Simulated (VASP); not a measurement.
# Li2Ru (Pn-3m) in VASP: relaxation of cell and atoms with PBE

Aim: the relaxation of cell and atoms of Li2Ru with PBE.

Everything below comes from runs of VASP 6.6.1. Logs are shortened: lines on timing, memory, paths and dates and some standing lists are left out, and cuts for length are marked.

## (1) The cell of the first run

The structure is cubic, space group Pn-3m (No. 224). The conventional cell has a = 4.380 Å, b = 4.380 Å, c = 4.380 Å, α = 90.00°, β = 90.00°, γ = 90.00°. Li (site symmetry -3m) has 2 Ru at 1.90 Å within 2.5 Å. Ru (site symmetry -43m) has 4 Li at 1.90 Å within 2.5 Å.

## (2) Relaxation of cell and atoms, PBE

INCAR reads:

```
ALGO     = All            # electronic algorithm
EDIFF    = 1E-7           # SCF threshold, eV
EDIFFG   = -0.04          # ionic threshold
ENCUT    = 1000           # plane-wave cutoff, eV
GGA      = PE             # functional
GGA_COMPAT= False        
IBRION   = 2              # ionic algorithm
ISEARCH  = 1            
ISIF     = 3              # what is computed and relaxed
ISMEAR   = 0              # smearing method
KPAR     = 4            
LASPH    = True           # aspherical terms in the spheres
LCHARG   = False          # write CHGCAR
LREAL    = False          # projectors in reciprocal space
LWAVE    = False          # write WAVECAR
NELM     = 300            # most SCF steps
NELMIN   = 4            
NSW      = 90             # ionic steps
PREC     = Accurate       # precision mode
SIGMA    = 0.1            # smearing width, eV
```

KPOINTS reads:

```
k-points
0
Gamma
  4 4 4
```

POSCAR reads:

```
Li2Ru
1.0
    4.3804475451      0.0000000000      0.0000000000
    0.0000000000      4.3804475451      0.0000000000
    0.0000000000      0.0000000000      4.3804475451
Li Ru
4 2
Direct
    0.2500000000      0.2500000000      0.2500000000
    0.2500000000      0.7500000000      0.7500000000
    0.7500000000      0.7500000000      0.2500000000
    0.7500000000      0.2500000000      0.7500000000
    0.0000000000      0.0000000000      0.0000000000
    0.5000000000      0.5000000000      0.5000000000
```

Potentials or basis: VASP PAW PBE potentials, release 64 (Li_sv, Ru_pv).

Command:

```sh
> cat potpaw_PBE.64/Li_sv/POTCAR potpaw_PBE.64/Ru_pv/POTCAR > POTCAR
> mpirun -np 4 vasp_std > vasp.out
```

OUTCAR:

```text
EDIFF = 1E-7
   EDIFFG = -0.04
   ENCUT = 1000
   GGA = PE
   IBRION = 2
   ISIF = 3
   ISMEAR = 0
   LASPH = True
   LREAL = False
   NELM = 300
   NELMIN = 4
   NSW = 90
   PREC = Accurate

 ion  position               nearest neighbor table
   1  0.250  0.250  0.250-   5 1.90   6 1.90
   2  0.250  0.750  0.750-   5 1.90   6 1.90
   3  0.750  0.750  0.250-   5 1.90   6 1.90
   4  0.750  0.250  0.750-   5 1.90   6 1.90
   5  0.000  0.000  0.000-   1 1.90   2 1.90   3 1.90   4 1.90
   6  0.500  0.500  0.500-   1 1.90   2 1.90   3 1.90   4 1.90

  LATTYP: Found a simple cubic cell.
 ALAT       =     4.3804475451

  Lattice vectors:

 A1 = (   4.3804475451,   0.0000000000,   0.0000000000)
 A2 = (   0.0000000000,   4.3804475451,   0.0000000000)
 A3 = (   0.0000000000,   0.0000000000,   4.3804475451)

Analysis of symmetry for initial positions (statically):
=====================================================================
 Subroutine PRICEL returns:
 Original cell was already a primitive cell.

 Routine SETGRP: Setting up the symmetry group for a
 simple cubic supercell.

 Subroutine GETGRP returns: Found 48 space group operations
 (whereof 24 operations were pure point group operations)
 out of a pool of 48 trial point group operations.

The static configuration has the point symmetry T_d .
 The point group associated with its full space group is O_h .

Analysis of symmetry for dynamics (positions and initial velocities):
=====================================================================
 Subroutine PRICEL returns:
 Original cell was already a primitive cell.

 Routine SETGRP: Setting up the symmetry group for a
 simple cubic supercell.

 Subroutine GETGRP returns: Found 48 space group operations
 (whereof 24 operations were pure point group operations)
 out of a pool of 48 trial point group operations.

The dynamic configuration has the point symmetry T_d .
 The point group associated with its full space group is O_h .

 Subroutine INISYM returns: Found 48 space group operations
 (whereof 24 operations are pure point group operations),
 and found     1 'primitive' translations

----------------------------------------------------------------------------------------

                                     Primitive cell

  volume of cell :      84.0534

  direct lattice vectors                    reciprocal lattice vectors
     4.380447545  0.000000000  0.000000000     0.228287176  0.000000000  0.000000000
     0.000000000  4.380447545  0.000000000     0.000000000  0.228287176  0.000000000
     0.000000000  0.000000000  4.380447545     0.000000000  0.000000000  0.228287176

  length of vectors
     4.380447545  4.380447545  4.380447545     0.228287176  0.228287176  0.228287176

  position of ions in fractional coordinates (direct lattice)
     0.250000000  0.250000000  0.250000000
     0.250000000  0.750000000  0.750000000
     0.750000000  0.750000000  0.250000000
     0.750000000  0.250000000  0.750000000
     0.000000000  0.000000000  0.000000000
     0.500000000  0.500000000  0.500000000

  ion indices of the primitive-cell ions
   primitive index   ion index
                 1           1
                 2           2
                 3           3
                 4           4
                 5           5
                 6           6

----------------------------------------------------------------------------------------

 KPOINTS: k-points

Automatic generation of k-mesh.
 Grid dimensions read from file:
 generate k-points for:    4    4    4

 Generating k-lattice:

  Cartesian coordinates                     Fractional coordinates (reciprocal lattice)
     0.057071794  0.000000000  0.000000000     0.250000000  0.000000000  0.000000000
     0.000000000  0.057071794  0.000000000     0.000000000  0.250000000  0.000000000
     0.000000000  0.000000000  0.057071794     0.000000000  0.000000000  0.250000000

  Length of vectors
     0.057071794  0.057071794  0.057071794

  Shift w.r.t. Gamma in fractional coordinates (k-lattice)
     0.000000000  0.000000000  0.000000000

 Subroutine IBZKPT returns following result:
 ===========================================

 Found     10 irreducible k-points:

 Following reciprocal coordinates:
            Coordinates               Weight
  0.000000  0.000000  0.000000      1.000000
  0.250000  0.000000  0.000000      6.000000
  0.500000  0.000000  0.000000      3.000000
  0.250000  0.250000  0.000000     12.000000
  0.500000  0.250000  0.000000     12.000000
  0.500000  0.500000  0.000000      3.000000
  0.250000  0.250000  0.250000      8.000000
  0.500000  0.250000  0.250000     12.000000
  0.500000  0.500000  0.250000      6.000000
  0.500000  0.500000  0.500000      1.000000
   k-points           NKPTS =     10   k-points in BZ     NKDIM =     10   number of bands    NBANDS=     24
   number of dos      NEDOS =    301   number of ions     NIONS =      6
   total plane-waves  NPLWV = 110592
   dimension x,y,z NGX =    48 NGY =   48 NGZ =   48
   dimension x,y,z NGXF=    96 NGYF=   96 NGZF=   96
   ions per type =               4   2
   NGX,Y,Z   is equivalent  to a cutoff of  18.22, 18.22, 18.22 a.u.
   NGXF,Y,Z  is equivalent  to a cutoff of  36.43, 36.43, 36.43 a.u.
 SYSTEM =  unknown system
   PREC   = accura    normal or accurate (medium, high low for compatibility)
   ISTART =      0    job   : 0-new  1-cont  2-samecut
   ICHARG =      2    charge: 1-file 2-atom 10-const
   ISPIN  =      1    spin polarized calculation?
   LNONCOLLINEAR =      F non collinear calculations
   LSORBIT =      F    spin-orbit coupling
   LASPH  =      T    aspherical Exc in radial PAW
   ENCUT  = 1000.0 eV  73.50 Ry    8.57 a.u.  11.29 11.29 11.29*2*pi/ulx,y,z
   NELM   =    300;   NELMIN=  4; NELMDL= -5     # of ELM steps
   EDIFF  = 0.1E-06   stopping-criterion for ELM
   LREAL  =      F    real-space projection
   EDIFFG = -.4E-01   stopping-criterion for IOM
   NSW    =     90    number of steps for IOM
   IBRION =      2    ionic relax: 0-MD 1-quasi-New 2-CG
   NFREE  =      1    steps in history (QN), initial steepest desc. (CG)
   ISIF   =      3    stress and relaxation
   ISYM   =      2    0-nonsym 1-usesym 2-fastsym
   POTIM  = 0.5000    time-step for ionic-motion
   TEBEG  =    0.0;   TEEND  =   0.0 temperature during run
   PSTRESS=    0.0 pullay stress
   NELECT =      40.0000    total number of electrons
   NUPDOWN=      -1.0000    fix difference up-down
   EMIN   =  10.00;   EMAX   =-10.00  energy-range for DOS
   EFERMI =   0.00;   METHOD = LEGACY
   ISMEAR =     0;   SIGMA  =   0.10  broadening in eV -4-tet -1-fermi 0-gaus
   EFERMI_NEDOS =   21; number of points for ismear=-14 and -15
   IALGO  =     58    algorithm
   IMIX   =      4    mixing-type and parameters
     AMIX     =   0.40;   BMIX     =  1.00
     AMIX_MAG =   1.60;   BMIX_MAG =  1.00
  volume/ion in A,a.u.               =      14.01        94.54
  Fermi-wavevector in a.u.,A,eV,Ry     =   1.278134  2.415323 22.226834  1.633626
  Thomas-Fermi vector in A             =   2.410694
   LORBIT       =      0    0 simple, 1 ext, 2 COOP (PROOUT), +10 PAW based schemes
   GGA     = PE    functional components
   LHFCALC =     F    Hartree Fock is set to
   AEXX    =    0.0000 exact exchange contribution
   IVDW    =     0    specifies the selected vdW correction
   LEPSILON=     F    determine dielectric tensor
   LRPA    =     F    only Hartree local field effects (RPA)
 conjugate gradient relaxation of ions
 non-spin polarized calculation
 Gauss-broadening in eV      SIGMA  =   0.10
  energy-cutoff  :     1000.00
  volume of cell :       84.05
 maximum number of plane-waves:      6088
 NGX is ok and might be reduce to    48

--------------------------------------- Ionic step        1  -------------------------------------------

 number of electron      40.0000000 magnetization

 Free energy of the ion-electron system (eV)
  ---------------------------------------------------
  ext. energy  EPLUGINS =         0.00000000
  ---------------------------------------------------
  free energy    TOTEN  =       -11.87152463 eV

  energy without entropy =      -11.83327744  energy(sigma->0) =      -11.85240103

------------------------ aborting loop because EDIFF is reached ----------------------------------------

  FORCE on cell =-STRESS in cart. coord.  units (eV):
  Direction    XX          YY          ZZ          XY          YZ          ZX
  --------------------------------------------------------------------------------------
  -------------------------------------------------------------------------------------
  Total       12.2464545     12.2464545     12.2464545      0.0000000     -0.0000000      0.0000000
  in kB      233.4347470    233.4347470    233.4347470      0.0000000     -0.0000000      0.0000000
  external PRESSURE =     233.4347470 kB  Pullay stress =       0.0000000 kB
[... 25 lines left out ...]
  energy  without entropy=      -11.8332774153  energy(sigma->0) =      -11.85240102

--------------------------------------- Ionic step        2  -------------------------------------------

 number of electron      40.0000010 magnetization

 E-fermi :   2.1469     XC(G=0):  -8.6602

 val. band max:        2.1365209839   @ k =   0.5000   0.2500   0.2500
 cond. band min:       2.1558070928   @ k =   0.2500   0.2500   0.0000
 fundamental gap:      0.0192861089
 Fermi energy:         2.1469090959

 k-point     1 :       0.0000    0.0000    0.0000
  band No.  band energies     occupation
      1     -43.6898      2.00000
      2     -43.6898      2.00000
      3     -43.6898      2.00000
      4     -43.6581      2.00000
      5     -38.5384      2.00000
      6     -38.5384      2.00000
[... 336 lines left out ...]
  energy  without entropy=      -14.6102102234  energy(sigma->0) =      -14.68186549

--------------------------------------- Ionic step        4  -------------------------------------------

 number of electron      39.9999993 magnetization

 E-fermi :  -0.0473     XC(G=0):  -6.9427

 val. band max:       -0.0490038249   @ k =   0.5000   0.2500   0.2500
 cond. band min:      -0.0474398300   @ k =   0.5000   0.2500   0.0000
 fundamental gap:      0.0015639949
 Fermi energy:        -0.0473354187

 k-point     1 :       0.0000    0.0000    0.0000
  band No.  band energies     occupation
      1     -45.9713      2.00000
      2     -45.9713      2.00000
      3     -45.9713      2.00000
      4     -45.9694      2.00000
      5     -40.7796      2.00000
      6     -40.7796      2.00000
[... 336 lines left out ...]
  energy  without entropy=      -14.7360467681  energy(sigma->0) =      -14.83562233

--------------------------------------- Ionic step        6  -------------------------------------------

 number of electron      39.9999975 magnetization

 Free energy of the ion-electron system (eV)
  ---------------------------------------------------
  ext. energy  EPLUGINS =         0.00000000
  ---------------------------------------------------
  free energy    TOTEN  =       -14.93934124 eV

  energy without entropy =      -14.74963490  energy(sigma->0) =      -14.84448807

 E-fermi :   0.4361     XC(G=0):  -7.3789

 val. band max:        0.4305764009   @ k =   0.2500   0.2500   0.0000
 cond. band min:       0.4423681429   @ k =   0.5000   0.2500   0.2500
 fundamental gap:      0.0117917420
 Fermi energy:         0.4361040980

 k-point     1 :       0.0000    0.0000    0.0000
  band No.  band energies     occupation
      1     -45.3852      2.00000
      2     -45.3852      2.00000
      3     -45.3852      2.00000
      4     -45.3811      2.00000
      5     -40.2477      2.00000
      6     -40.2477      2.00000
[... 292 lines left out ...]
  FREE ENERGIE OF THE ION-ELECTRON SYSTEM (eV)
  ---------------------------------------------------
  free  energy   TOTEN  =       -14.9393412435 eV

  energy  without entropy=      -14.7496348976  energy(sigma->0) =      -14.84448807

 reached required accuracy - stopping structural energy minimisation
```

Wall time 11 min (4 MPI ranks of Intel Xeon Platinum 8375C at 2.90GHz (Ice Lake), shared host); peak memory 0.38 GiB.

Results:

- Free energy: -14.9393 eV
- Relaxed volume: 26.49 Å³/atom
- Relaxed cell: a = 5.417 Å, b = 5.417 Å, c = 5.417 Å, α = 90.00°, β = 90.00°, γ = 90.00°
- Space group after relaxing (to 0.1 Å): Pn-3m (No. 224)
- Energy gained by relaxing: 511.3 meV/atom
- Ionic steps: 6
- Pressure after relaxing: 0.0 GPa
- Band gap on the k mesh: zero (bands 20 and 21 overlap by 0.05 eV)

Step by step:
```tsv
step	energy change (eV)	largest force (eV/Å)	pressure (GPa)	volume (Å³)
1	0.0000	0.0000	23.34	84.05
2	-2.2992	0.0000	6.96	111.41
3	-2.8820	0.0000	2.58	132.14
4	-3.0009	0.0000	-0.89	181.02
5	-3.0637	0.0000	-0.27	164.25
6	-3.0678	0.0000	0.03	158.92
```

Final structure:
```cif
data_structure
_symmetry_space_group_name_H-M 'P 1'
_symmetry_Int_Tables_number 1
_cell_length_a 5.4165
_cell_length_b 5.4165
_cell_length_c 5.4165
_cell_angle_alpha 90.000
_cell_angle_beta 90.000
_cell_angle_gamma 90.000
_cell_volume 158.92
loop_
_atom_site_label
_atom_site_type_symbol
_atom_site_fract_x
_atom_site_fract_y
_atom_site_fract_z
_atom_site_occupancy
Li1 Li 0.25000 0.25000 0.25000 1
Li2 Li 0.25000 0.75000 0.75000 1
Li3 Li 0.75000 0.75000 0.25000 1
Li4 Li 0.75000 0.25000 0.75000 1
Ru1 Ru 0.00000 0.00000 0.00000 1
Ru2 Ru 0.50000 0.50000 0.50000 1
```

Caveat: the volume moved by over 15 % at a fixed basis, so the end points are rough.
